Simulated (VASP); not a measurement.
Set up this calculation in VASP 6.6.1, as the native input.

* Task: single point
* Functional: LDA
* Potentials or basis: VASP PAW LDA potentials, release 64 (Y_sv, Rh_pv)
* Cutoff: 400 eV
* k mesh: 5 × 5 × 3
* Occupations: fermi-dirac, width 0.1 eV
* Spin: no spin polarisation
* Dipole correction: no
* Further INCAR settings: ALGO = Normal; EDIFF = 1e-06; NBANDS = 34; NELMDL = -8

The structure of YRh lies in POSCAR:

```
YRh
1.0
    3.4070000000      0.0000000000      0.0000000000
    0.0000000000      3.4070000000      0.0000000000
    0.0000000000      0.0000000000      7.8140000000
Y Rh
2 2
Direct
    0.5000000000      0.5000000000      0.2180061428
    0.5000000000      0.5000000000      0.6540184285
    0.0000000000      0.0000000000      0.0000000000
    0.0000000000      0.0000000000      0.4360122856
```

The input as run:

INCAR

```
SYSTEM = YRh
ALGO = Normal
EDIFF = 1E-6
ENCUT = 400
GGA = CA
GGA_COMPAT = .False.
ISIF = 2
ISMEAR = -1
LASPH = .True.
LCHARG = .True.
LELF = .True.
LREAL = .False.
LVHAR = .True.
LWAVE = .False.
NBANDS = 34
NELM = 120
NELMDL = -8
PREC = Accurate
SIGMA = 0.1
```

KPOINTS

```
k-points
0
Gamma
  5 5 3
  0 0 0
```

Potentials or basis: VASP PAW LDA potentials, release 64 (Y_sv, Rh_pv).

Run with:

```bash
$ cat potpaw_LDA.64/Y_sv/POTCAR potpaw_LDA.64/Rh_pv/POTCAR > POTCAR
$ mpirun -np 1 vasp_std > vasp.out
```

Results of the run:

| Quantity | Value |
| --- | --- |
| Largest force | 1.678 eV/Å |
| Band gap on the k mesh | zero (bands 26 and 27 overlap by 0.66 eV) |

Caveat: the k points lie up to 0.37 Å⁻¹ apart, too coarse for converged energies and pressures of a metal.

It took 27 s on 1 thread of Intel Xeon 8481C (shared host), peak memory 0.17 GiB.
